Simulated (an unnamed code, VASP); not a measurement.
# Si5C: VASP beside the unnamed code

```
CELL_PARAMETERS angstrom
4.52791 0.00000 0.00000
-2.26396 3.92129 0.00000
0.00000 0.00000 4.33429
ATOMIC_POSITIONS crystal
Si 0.67684 0.00000 0.00000
Si 0.32316 0.32316 0.00000
Si 0.00000 0.67684 0.00000
Si 0.66667 0.33333 0.50000
Si 0.33333 0.66667 0.50000
C 0.00000 0.00000 0.50000
```

Alike in both runs: functional PBE; k mesh 6 × 6 × 4; occupations gaussian, width 0.1 eV; no spin polarisation.

The unnamed code relaxed the structure, and its values are those at the end. VASP's run is a single point on that final structure, the one shown.

|  | VASP | unnamed code |
| --- | --- | --- |
| version | VASP 6.6.1 | unnamed code |
| potentials or method | VASP PAW PBE potentials, release 64 (Si, C) | scalar-relativistic, plane waves, PAW |
| plane-wave cutoff (eV) | 520 | 420 |
| valence electrons in the cell | 24 | 24 |

VASP gave:

| Property | Result |
| --- | --- |
| gap on the k mesh at the Fermi level (eV) | none |
| pressure (GPa) | -0.1 |

Task: What did the unnamed code give for the same quantities?

Result: gap on the k mesh at the Fermi level (eV): none; pressure (GPa): 0.0.

A gap of «none» marks a metal or a gap that the smearing closes.

The k mesh is coarse, so the values compare programs but aren't converged.

Cost of the runs:

|  | VASP | unnamed code |
| --- | --- | --- |
| wall time | not given | 50 s |
| run on | 1 core | 1 thread |
| processor | Intel Xeon 6975P-C (Granite Rapids) | Intel Xeon at 2.5 GHz (Skylake/Cascade Lake) |
| launch command | `mpirun -np 1 vasp_std > vasp.out` | `dft run input.yaml --threads 1 --pin off --max-ram 2560MiB --backend cpu --events-out ev --progress --plain --runs-dir out` |

Each time is that of a single run on a shared host, so it is rough. The unnamed code's time covers its whole relaxation, of 8 steps. The unnamed code was a development build.
